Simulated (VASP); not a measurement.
# Rb (Cmce) in VASP: single point with PBE

Aim: the single point of Rb with PBE.

All numbers are computed with VASP 6.6.1; they aren't measurements. Logs are shortened: lines on timing, memory, paths and dates and some standing lists are left out, and cuts for length are marked.

## 1. The cell of the first run

The typed cell holds 4 atoms: a = 9.150 Å, b = 9.150 Å, c = 8.311 Å, α = 90.00°, β = 90.00°, γ = 147.50°.

## 2. Single point, PBE

INCAR reads:

```
SYSTEM = Rb
PREC     = Accurate       ! precision mode
ENCUT    = 500            ! plane-wave cutoff, eV
EDIFF    = 1E-6           ! SCF threshold, eV
ISMEAR   = 0              ! smearing method
SIGMA    = 0.1            ! smearing width, eV
LREAL    = .FALSE.        ! projectors in reciprocal space
LASPH    = .TRUE.         ! aspherical terms in the spheres
NELM     = 120            ! most SCF steps
ALGO     = Normal         ! electronic algorithm
ISIF     = 2              ! what is computed and relaxed
LWAVE    = .FALSE.        ! write WAVECAR
LCHARG   = .TRUE.         ! write CHGCAR
GGA      = PE             ! functional
LELF     = .TRUE.         ! ELF
LVHAR    = .TRUE.       
NBANDS   = 26             ! bands
GGA_COMPAT= .FALSE.
```

KPOINTS reads:

```
regular mesh
0
G
  10 10 6
  0 0 0
```

POSCAR reads:

```
Rb
1.0
    2.5603628604     -8.7847153064      0.0000000000
    2.5603628604      8.7847153064      0.0000000000
    0.0000000000      0.0000000000      8.3112645556
Rb
4
Direct
    0.1314658953      0.8685341047      0.0000957558
    0.6314658953      0.3685341047      0.4999042442
    0.8685341047      0.1314658953      0.9999042442
    0.3685341047      0.6314658953      0.5000957558
```

Potentials or basis: VASP PAW PBE potentials, release 64 (Rb_sv).

Command:

```bash
$ cat potpaw_PBE.64/Rb_sv/POTCAR > POTCAR
$ mpirun -np 1 vasp_std > vasp.out
```

OUTCAR:

```text
SYSTEM = Rb
   PREC = Accurate
   ENCUT = 500
   EDIFF = 1E-6
   ISMEAR = 0
   LREAL = .FALSE.
   LASPH = .TRUE.
   NELM = 120
   ISIF = 2
   GGA = PE

 ion  position               nearest neighbor table
   1  0.131  0.869  0.000-   3 4.62   2 4.88   2 4.88   2 4.88   2 4.88   3 4.89   3 4.89
   2  0.631  0.369  0.500-   4 4.62   1 4.88   1 4.88   1 4.88   1 4.88   4 4.89   4 4.89
   3  0.869  0.131  1.000-   1 4.62   4 4.88   4 4.88   4 4.88   4 4.88   1 4.89   1 4.89
   4  0.369  0.631  0.500-   2 4.62   3 4.88   3 4.88   3 4.88   3 4.88   2 4.89   2 4.89

  LATTYP: Found a base centered orthorhombic cell.
 ALAT       =     5.1207257208
 B/A-ratio  =     3.4310430925
 C/A-ratio  =     1.6230638016

  Lattice vectors:

 A1 = (   2.5603628604,  -8.7847153064,   0.0000000000)
 A2 = (   2.5603628604,   8.7847153064,   0.0000000000)
 A3 = (   0.0000000000,   0.0000000000,   8.3112645556)

Analysis of symmetry for initial positions (statically):
=====================================================================
 Subroutine PRICEL returns:
 Original cell was already a primitive cell.

 Routine SETGRP: Setting up the symmetry group for a
 base centered orthorhombic supercell.

 Subroutine GETGRP returns: Found  8 space group operations
 (whereof  4 operations were pure point group operations)
 out of a pool of  8 trial point group operations.

The static configuration has the point symmetry C_2h.
 The point group associated with its full space group is D_2h.

Analysis of symmetry for dynamics (positions and initial velocities):
=====================================================================
 Subroutine PRICEL returns:
 Original cell was already a primitive cell.

 Routine SETGRP: Setting up the symmetry group for a
 base centered orthorhombic supercell.

 Subroutine GETGRP returns: Found  8 space group operations
 (whereof  4 operations were pure point group operations)
 out of a pool of  8 trial point group operations.

The dynamic configuration has the point symmetry C_2h.
 The point group associated with its full space group is D_2h.

 Subroutine INISYM returns: Found  8 space group operations
 (whereof  4 operations are pure point group operations),
 and found     1 'primitive' translations

----------------------------------------------------------------------------------------

                                     Primitive cell

[... 87 lines left out ...]
   ICHARG =      2    charge: 1-file 2-atom 10-const
   ISPIN  =      1    spin polarized calculation?
   LNONCOLLINEAR =      F non collinear calculations
   LSORBIT =      F    spin-orbit coupling
   LASPH  =      T    aspherical Exc in radial PAW
   ENCUT  =  500.0 eV  36.75 Ry    6.06 a.u.  16.68 16.68 15.15*2*pi/ulx,y,z
   NELM   =    120;   NELMIN=  2; NELMDL= -5     # of ELM steps
   EDIFF  = 0.1E-05   stopping-criterion for ELM
   LREAL  =      F    real-space projection
   EDIFFG = 0.1E-04   stopping-criterion for IOM
   NSW    =      0    number of steps for IOM
   IBRION =     -1    ionic relax: 0-MD 1-quasi-New 2-CG
   NFREE  =      0    steps in history (QN), initial steepest desc. (CG)
   ISIF   =      2    stress and relaxation
   ISYM   =      2    0-nonsym 1-usesym 2-fastsym
   POTIM  = 0.5000    time-step for ionic-motion
   TEBEG  =    0.0;   TEEND  =   0.0 temperature during run
   PSTRESS=    0.0 pullay stress
   NELECT =      36.0000    total number of electrons
   NUPDOWN=      -1.0000    fix difference up-down
   EMIN   =  10.00;   EMAX   =-10.00  energy-range for DOS
   EFERMI =   0.00;   METHOD = LEGACY
   ISMEAR =     0;   SIGMA  =   0.10  broadening in eV -4-tet -1-fermi 0-gaus
   EFERMI_NEDOS =   21; number of points for ismear=-14 and -15
   IALGO  =     38    algorithm
   IMIX   =      4    mixing-type and parameters
     AMIX     =   0.40;   BMIX     =  1.00
     AMIX_MAG =   1.60;   BMIX_MAG =  1.00
  volume/ion in A,a.u.               =      93.47       630.76
  Fermi-wavevector in a.u.,A,eV,Ry     =   0.750355  1.417966  7.660528  0.563033
  Thomas-Fermi vector in A             =   1.847087
   LORBIT       =      0    0 simple, 1 ext, 2 COOP (PROOUT), +10 PAW based schemes
   GGA     = PE    functional components
   LHFCALC =     F    Hartree Fock is set to
   AEXX    =    0.0000 exact exchange contribution
   IVDW    =     0    specifies the selected vdW correction
   LEPSILON=     F    determine dielectric tensor
   LRPA    =     F    only Hartree local field effects (RPA)
 non-spin polarized calculation
 Gauss-broadening in eV      SIGMA  =   0.10
  energy-cutoff  :      500.00
  volume of cell :      373.87
 maximum number of plane-waves:      9540
 NGX is ok and might be reduce to    70

 number of electron      36.0000000 magnetization

 Free energy of the ion-electron system (eV)
  ---------------------------------------------------
  ext. energy  EPLUGINS =         0.00000000
  ---------------------------------------------------
  free energy    TOTEN  =        -3.63729184 eV

  energy without entropy =       -3.61880811  energy(sigma->0) =       -3.62804998

 E-fermi :  -0.0417     XC(G=0):  -5.3957

 val. band max:       -0.0510504468   @ k =   0.4000   0.2000   0.5000
 cond. band min:      -0.0369857755   @ k =   0.4000   0.4000   0.3333
 fundamental gap:      0.0140646713
 Fermi energy:        -0.0417189929

 k-point     1 :       0.0000    0.0000    0.0000
  band No.  band energies     occupation
      1     -28.9960      2.00000
      2     -28.9918      2.00000
      3     -28.9917      2.00000
      4     -28.9878      2.00000
      5     -13.1458      2.00000
      6     -13.1358      2.00000
[... 685 lines left out ...]
     25       2.0460      0.00000
     26       2.1477      0.00000

 [... further k-points ...]
[... 5 lines left out ...]
  --------------------------------------------------------------------------------------
  -------------------------------------------------------------------------------------
  Total       -0.0043689     -0.0048767     -0.0030599      0.0000000      0.0000000      0.0000000
  in kB       -0.0187222     -0.0208983     -0.0131126      0.0000000      0.0000000      0.0000000
  external PRESSURE =      -0.0175777 kB  Pullay stress =       0.0000000 kB

 VOLUME and BASIS-vectors are now :
 -----------------------------------------------------------------------------
  energy-cutoff  :      500.00
  volume of cell :      373.87
      direct lattice vectors                 reciprocal lattice vectors
     2.560362860 -8.784715306  0.000000000     0.195284820 -0.056917041  0.000000000
     2.560362860  8.784715306  0.000000000     0.195284820  0.056917041  0.000000000
     0.000000000  0.000000000  8.311264556     0.000000000  0.000000000  0.120318634

 POSITION                                       TOTAL-FORCE (eV/Angst)
 -----------------------------------------------------------------------------------
      2.56036      6.47493      0.00080         0.000000      0.001117     -0.000570
      2.56036     -2.30978      4.15484         0.000000      0.001117      0.000570
      2.56036     -6.47493      8.31047         0.000000     -0.001117      0.000570
      2.56036      2.30978      4.15643         0.000000     -0.001117     -0.000570
 -----------------------------------------------------------------------------------
    total drift:                               -0.000000      0.000000     -0.000000

  FREE ENERGIE OF THE ION-ELECTRON SYSTEM (eV)
  ---------------------------------------------------
  free  energy   TOTEN  =        -3.6372918385 eV

  energy  without entropy=       -3.6188081139  energy(sigma->0) =       -3.62804998
```

OSZICAR:

```text
N       E                     dE             d eps       ncg     rms          rms(c)
DAV:   1     0.265181326778E+03    0.26518E+03   -0.13382E+04  6536   0.102E+03
DAV:   2     0.283903579897E+02   -0.23679E+03   -0.23220E+03  8800   0.226E+02
DAV:   3    -0.263055333013E+01   -0.31021E+02   -0.30891E+02  9938   0.723E+01
DAV:   4    -0.359234338375E+01   -0.96179E+00   -0.95954E+00  8268   0.152E+01
DAV:   5    -0.363542335806E+01   -0.43080E-01   -0.43074E-01 10286   0.255E+00    0.235E+00
DAV:   6    -0.363462442959E+01    0.79893E-03   -0.15839E-02  8354   0.576E-01    0.142E+00
DAV:   7    -0.363676365697E+01   -0.21392E-02   -0.19226E-02  8012   0.541E-01    0.106E-01
DAV:   8    -0.363722918728E+01   -0.46553E-03   -0.12724E-03  7986   0.180E-01    0.296E-02
DAV:   9    -0.363728405598E+01   -0.54869E-04   -0.81637E-05  8572   0.465E-02    0.124E-02
DAV:  10    -0.363729117128E+01   -0.71153E-05   -0.31622E-05  8540   0.267E-02    0.381E-03
DAV:  11    -0.363729183848E+01   -0.66720E-06   -0.20941E-06  6124   0.630E-03
   1 F= -.36372918E+01 E0= -.36280500E+01  d E =-.184837E-01
```

stdout:

```text
POSCAR found type information on POSCAR Rb
 POSCAR found :  1 types and       4 ions
 scaLAPACK will be used
 LDA part: xc-table for (Slater+PW92), standard interpolation
 POSCAR, INCAR and KPOINTS ok, starting setup
 FFT: planning ... GRIDC
 FFT: planning ... GRID_SOFT
 FFT: planning ... GRID
 WAVECAR not read
 entering main loop
```

Run time: 11 min. Hardware: 1 thread of Intel Xeon 6975P-C (Granite Rapids), shared host; peak memory 1.2 GiB.

Results:

```
Free energy            : -3.6373 eV
Pressure               : 0.0 GPa
Band gap on the k mesh : zero (bands 18 and 19 overlap by 1.33 eV)
```
